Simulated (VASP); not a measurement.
# MnAs (F-43m) in VASP: single point with PBEsol

Aim: the single point of MnAs with PBEsol.

All numbers are computed with VASP 6.6.1; they aren't measurements. Logs are shortened: lines on timing, memory, paths and dates and some standing lists are left out, and cuts for length are marked.

### 1 The cell of the first run

Symmetry: F-43m, No. 216, cubic system. Conventional cell: a = 5.511 Å, b = 5.511 Å, c = 5.511 Å, α = 90.00°, β = 90.00°, γ = 90.00°. Mn (site symmetry -43m) has 4 As at 2.39 Å within 3.2 Å. As (site symmetry -43m) has 4 Mn at 2.39 Å within 3.2 Å.

### 2 Single point, PBEsol, collinear spin, ferrimagnetic start

Input file INCAR:

```
PREC     = Accurate       # precision mode
ENCUT    = 520            # plane-wave cutoff, eV
EDIFF    = 1E-6           # SCF threshold, eV
ISMEAR   = 0              # smearing method
SIGMA    = 0.1            # smearing width, eV
LREAL    = False          # projectors in reciprocal space
LASPH    = True           # aspherical terms in the spheres
NELM     = 150            # most SCF steps
ALGO     = Normal         # electronic algorithm
ISIF     = 2              # what is computed and relaxed
LWAVE    = False          # write WAVECAR
LCHARG   = False          # write CHGCAR
ISPIN    = 2              # spin polarisation
MAGMOM   = -3.51 0.14     # initial moments
LORBIT   = 11             # projections on sites
LMAXMIX  = 4              # l up to which the mixer works
GGA      = PS             # functional
NBANDS   = 20             # bands
```

Input file KPOINTS:

```
regular mesh
0
Gamma
  14 14 14
```

Input file POSCAR:

```
MnAs
1.0
    0.0000000000      2.7555969649      2.7555969649
    2.7555969649      0.0000000000      2.7555969649
    2.7555969649      2.7555969649      0.0000000000
Mn As
1 1
Direct
    0.0000000000      0.0000000000      0.0000000000
    0.2500000000      0.2500000000      0.2500000000
```

Potentials or basis: VASP PAW PBE potentials, release 64 (Mn_pv, As).

The run is started by

```
> cat potpaw_PBE.64/Mn_pv/POTCAR potpaw_PBE.64/As/POTCAR > POTCAR
> mpirun -np 1 vasp_std > vasp.out
```

OUTCAR:

```text
PREC = Accurate
   ENCUT = 520
   EDIFF = 1E-6
   ISMEAR = 0
   LREAL = False
   LASPH = True
   NELM = 150
   ISIF = 2
   ISPIN = 2
   LORBIT = 11
   GGA = PS

 ion  position               nearest neighbor table
   1  0.000  0.000  0.000-   2 2.39   2 2.39   2 2.39   2 2.39
   2  0.250  0.250  0.250-   1 2.39   1 2.39   1 2.39   1 2.39

  LATTYP: Found a face centered cubic cell.
 ALAT       =     5.5111939298

  Lattice vectors:

 A1 = (   0.0000000000,   2.7555969649,   2.7555969649)
 A2 = (   2.7555969649,   0.0000000000,   2.7555969649)
 A3 = (   2.7555969649,   2.7555969649,   0.0000000000)

Analysis of symmetry for initial positions (statically):
=====================================================================
 Subroutine PRICEL returns:
 Original cell was already a primitive cell.

 Routine SETGRP: Setting up the symmetry group for a
 face centered cubic supercell.

 Subroutine GETGRP returns: Found 24 space group operations
 (whereof 24 operations were pure point group operations)
 out of a pool of 48 trial point group operations.

The static configuration has the point symmetry T_d .

Analysis of symmetry for dynamics (positions and initial velocities):
=====================================================================
 Subroutine PRICEL returns:
 Original cell was already a primitive cell.

 Routine SETGRP: Setting up the symmetry group for a
 face centered cubic supercell.

 Subroutine GETGRP returns: Found 24 space group operations
 (whereof 24 operations were pure point group operations)
 out of a pool of 48 trial point group operations.

The dynamic configuration has the point symmetry T_d .

Analysis of structural, dynamic, and magnetic symmetry:
=====================================================================
 Subroutine PRICEL returns:
 Original cell was already a primitive cell.

 Routine SETGRP: Setting up the symmetry group for a
 face centered cubic supercell.

 Subroutine GETGRP returns: Found 24 space group operations
 (whereof 24 operations were pure point group operations)
 out of a pool of 48 trial point group operations.

The overall configuration has the point symmetry T_d .

 Subroutine INISYM returns: Found 24 space group operations
 (whereof 24 operations are pure point group operations),
 and found     1 'primitive' translations

----------------------------------------------------------------------------------------

                                     Primitive cell

  volume of cell :      41.8482

  direct lattice vectors                    reciprocal lattice vectors
     0.000000000  2.755596965  2.755596965    -0.181448886  0.181448886  0.181448886
     2.755596965  0.000000000  2.755596965     0.181448886 -0.181448886  0.181448886
     2.755596965  2.755596965  0.000000000     0.181448886  0.181448886 -0.181448886

  length of vectors
     3.897002600  3.897002600  3.897002600     0.314278690  0.314278690  0.314278690

  position of ions in fractional coordinates (direct lattice)
     0.000000000  0.000000000  0.000000000
     0.250000000  0.250000000  0.250000000

  ion indices of the primitive-cell ions
   primitive index   ion index
                 1           1
                 2           2

----------------------------------------------------------------------------------------

 KPOINTS: regular mesh

Automatic generation of k-mesh.
 Grid dimensions read from file:
 generate k-points for:   14   14   14

 Generating k-lattice:

  Cartesian coordinates                     Fractional coordinates (reciprocal lattice)
    -0.012960635  0.012960635  0.012960635     0.071428571  0.000000000  0.000000000
     0.012960635 -0.012960635  0.012960635     0.000000000  0.071428571  0.000000000
     0.012960635  0.012960635 -0.012960635     0.000000000  0.000000000  0.071428571

  Length of vectors
     0.022448478  0.022448478  0.022448478

  Shift w.r.t. Gamma in fractional coordinates (k-lattice)
     0.000000000  0.000000000  0.000000000

 Subroutine IBZKPT returns following result:
 ===========================================

 Found    104 irreducible k-points:

 Following reciprocal coordinates:
            Coordinates               Weight
  0.000000  0.000000  0.000000      1.000000
  0.071429  0.000000  0.000000      8.000000
  0.142857  0.000000  0.000000      8.000000
  0.214286  0.000000  0.000000      8.000000
  0.285714  0.000000  0.000000      8.000000
  0.357143  0.000000  0.000000      8.000000
[... 16 lines left out ...]
  0.214286  0.142857  0.000000     24.000000
  0.285714  0.142857  0.000000     24.000000
 [... further k-points ...]
   k-points           NKPTS =    104   k-points in BZ     NKDIM =    104   number of bands    NBANDS=     20
   number of dos      NEDOS =    301   number of ions     NIONS =      2
   total plane-waves  NPLWV =  27000
   dimension x,y,z NGX =    30 NGY =   30 NGZ =   30
   dimension x,y,z NGXF=    60 NGYF=   60 NGZF=   60
   ions per type =               1   1
   NGX,Y,Z   is equivalent  to a cutoff of  12.80, 12.80, 12.80 a.u.
   NGXF,Y,Z  is equivalent  to a cutoff of  25.60, 25.60, 25.60 a.u.
 SYSTEM =  unknown system
   PREC   = accura    normal or accurate (medium, high low for compatibility)
   ISTART =      0    job   : 0-new  1-cont  2-samecut
   ICHARG =      2    charge: 1-file 2-atom 10-const
   ISPIN  =      2    spin polarized calculation?
   LNONCOLLINEAR =      F non collinear calculations
   LSORBIT =      F    spin-orbit coupling
   LASPH  =      T    aspherical Exc in radial PAW
   ENCUT  =  520.0 eV  38.22 Ry    6.18 a.u.   7.25  7.25  7.25*2*pi/ulx,y,z
   NELM   =    150;   NELMIN=  2; NELMDL= -5     # of ELM steps
   EDIFF  = 0.1E-05   stopping-criterion for ELM
   LREAL  =      F    real-space projection
   EDIFFG = 0.1E-04   stopping-criterion for IOM
   NSW    =      0    number of steps for IOM
   IBRION =     -1    ionic relax: 0-MD 1-quasi-New 2-CG
   NFREE  =      0    steps in history (QN), initial steepest desc. (CG)
   ISIF   =      2    stress and relaxation
   ISYM   =      2    0-nonsym 1-usesym 2-fastsym
   POTIM  = 0.5000    time-step for ionic-motion
   TEBEG  =    0.0;   TEEND  =   0.0 temperature during run
   PSTRESS=    0.0 pullay stress
   NELECT =      18.0000    total number of electrons
   NUPDOWN=      -1.0000    fix difference up-down
   EMIN   =  10.00;   EMAX   =-10.00  energy-range for DOS
   EFERMI =   0.00;   METHOD = LEGACY
   ISMEAR =     0;   SIGMA  =   0.10  broadening in eV -4-tet -1-fermi 0-gaus
   EFERMI_NEDOS =   21; number of points for ismear=-14 and -15
   IALGO  =     38    algorithm
   IMIX   =      4    mixing-type and parameters
     AMIX     =   0.40;   BMIX     =  1.00
     AMIX_MAG =   1.60;   BMIX_MAG =  1.00
  volume/ion in A,a.u.               =      20.92       141.20
  Fermi-wavevector in a.u.,A,eV,Ry     =   1.235777  2.335279 20.778053  1.527144
  Thomas-Fermi vector in A             =   2.370412
   LORBIT       =     11    0 simple, 1 ext, 2 COOP (PROOUT), +10 PAW based schemes
   GGA     = PS    functional components
   LHFCALC =     F    Hartree Fock is set to
   AEXX    =    0.0000 exact exchange contribution
   IVDW    =     0    specifies the selected vdW correction
   LEPSILON=     F    determine dielectric tensor
   LRPA    =     F    only Hartree local field effects (RPA)
 spin polarized calculation
 Gauss-broadening in eV      SIGMA  =   0.10
  energy-cutoff  :      520.00
  volume of cell :       41.85
 maximum number of plane-waves:      1158
 NGX is ok and might be reduce to    30
   NGX = 15   NGY = 15   NGZ = 15

 number of electron      18.0000001 magnetization      -3.3560659

 Free energy of the ion-electron system (eV)
  ---------------------------------------------------
  ext. energy  EPLUGINS =         0.00000000
  ---------------------------------------------------
  free energy    TOTEN  =       -14.16818460 eV

  energy without entropy =      -14.15988597  energy(sigma->0) =      -14.16403529

 E-fermi :   4.3170     XC(G=0): -10.1159

 val. band max:        4.3162156451   @ k =  -0.4286   0.2143   0.0714
 cond. band min:       4.3182390566   @ k =   0.2857   0.2857   0.0000
 fundamental gap:      0.0020234115
 Fermi energy:         4.3170213310

 spin component 1

 k-point     1 :       0.0000    0.0000    0.0000
  band No.  band energies     occupation
      1     -42.0121      1.00000
      2     -42.0121      1.00000
      3     -42.0121      1.00000
      4      -7.6212      1.00000
      5       2.1059      1.00000
      6       2.1059      1.00000
[... 12 lines left out ...]
     19      17.5448      0.00000
     20      17.6907      0.00000

 k-point     2 :       0.0714    0.0000    0.0000
  band No.  band energies     occupation
      1     -42.0125      1.00000
      2     -42.0122      1.00000
      3     -42.0122      1.00000
      4      -7.5736      1.00000
      5       1.9845      1.00000
      6       2.1196      1.00000
[... 12 lines left out ...]
     19      16.7181      0.00000
     20      17.9344      0.00000
[... 465 lines left out ...]
      3     -42.0129      1.00000
      4      -7.2153      1.00000
      5       1.3167      1.00000
      6       2.1665      1.00000
[... 12 lines left out ...]
     19      18.1784      0.00000
     20      19.5574      0.00000

 k-point    24 :       0.2857    0.1429    0.0000
  band No.  band energies     occupation
      1     -42.0159      1.00000
      2     -42.0133      1.00000
      3     -42.0132      1.00000
      4      -6.9944      1.00000
      5       0.9404      1.00000
      6       2.1730      1.00000
[... 12 lines left out ...]
     19      17.8616      0.00000
     20      20.8873      0.00000

 [... further k-points ...]

 spin component 2

 k-point     1 :       0.0000    0.0000    0.0000
  band No.  band energies     occupation
      1     -45.4767      1.00000
      2     -45.4767      1.00000
      3     -45.4767      1.00000
      4      -7.6647      1.00000
      5       0.5399      1.00000
      6       0.5399      1.00000
[... 12 lines left out ...]
     19      16.9190      0.00000
     20      17.2320      0.00000

 k-point     2 :       0.0714    0.0000    0.0000
  band No.  band energies     occupation
      1     -45.4769      1.00000
      2     -45.4767      1.00000
      3     -45.4767      1.00000
      4      -7.6151      1.00000
      5       0.4910      1.00000
      6       0.5551      1.00000
[... 12 lines left out ...]
     19      16.3018      0.00000
     20      17.3504      0.00000
[... 465 lines left out ...]
      3     -45.4773      1.00000
      4      -7.2410      1.00000
      5       0.1402      1.00000
      6       0.6803      1.00000
[... 12 lines left out ...]
     19      17.6813      0.00000
     20      19.0754      0.00000

 k-point    24 :       0.2857    0.1429    0.0000
  band No.  band energies     occupation
      1     -45.4795      1.00000
      2     -45.4775      1.00000
      3     -45.4775      1.00000
      4      -7.0095      1.00000
      5      -0.0244      1.00000
      6       0.7119      1.00000
[... 12 lines left out ...]
     19      17.2954      0.00000
     20      20.4665      0.00000

 [... further k-points ...]

------------------------ aborting loop because EDIFF is reached ----------------------------------------

  FORCE on cell =-STRESS in cart. coord.  units (eV):
  Direction    XX          YY          ZZ          XY          YZ          ZX
  --------------------------------------------------------------------------------------
  -------------------------------------------------------------------------------------
  Total        0.0259802      0.0259802      0.0259802      0.0000000      0.0000000      0.0000000
  in kB        0.9946636      0.9946636      0.9946636      0.0000000      0.0000000      0.0000000
  external PRESSURE =       0.9946636 kB  Pullay stress =       0.0000000 kB

 VOLUME and BASIS-vectors are now :
 -----------------------------------------------------------------------------
  energy-cutoff  :      520.00
  volume of cell :       41.85
      direct lattice vectors                 reciprocal lattice vectors
     0.000000000  2.755596965  2.755596965    -0.181448886  0.181448886  0.181448886
     2.755596965  0.000000000  2.755596965     0.181448886 -0.181448886  0.181448886
     2.755596965  2.755596965  0.000000000     0.181448886  0.181448886 -0.181448886

 POSITION                                       TOTAL-FORCE (eV/Angst)
 -----------------------------------------------------------------------------------
      0.00000      0.00000      0.00000         0.000000      0.000000      0.000000
      1.37780      1.37780      1.37780        -0.000000     -0.000000     -0.000000
 -----------------------------------------------------------------------------------
    total drift:                               -0.000000     -0.000000     -0.000000

  FREE ENERGIE OF THE ION-ELECTRON SYSTEM (eV)
  ---------------------------------------------------
  free  energy   TOTEN  =       -14.1681846023 eV

  energy  without entropy=      -14.1598859750  energy(sigma->0) =      -14.16403529

 total charge

# of ion       s       p       d       tot
------------------------------------------
    1        0.340   6.247   5.028  11.615
    2        1.230   1.588   0.045   2.864
--------------------------------------------------
tot          1.570   7.835   5.073  14.478

 magnetization (x)

# of ion       s       p       d       tot
------------------------------------------
    1       -0.052  -0.033  -3.248  -3.334
    2        0.004   0.169  -0.020   0.154
--------------------------------------------------
tot         -0.049   0.136  -3.268  -3.180
```

Wall time 2.8 min (1 thread of AMD EPYC 7R43 (Zen 3), shared host); peak memory 0.24 GiB.

Results:

```
Free energy                                           : -14.1682 eV
Pressure                                              : 0.1 GPa
Net moment                                            : -3.36 μB per cell
Site moments                                          : Mn -3.33; As +0.15 μB
Valence electrons inside the program's atomic spheres : Mn 11.62; As 2.86
```

Caveat: the PAW data sets were made with another functional, which shifts forces and pressure a little; a cell with one magnetic atom can't hold antiferromagnetic order, which such compounds often take.
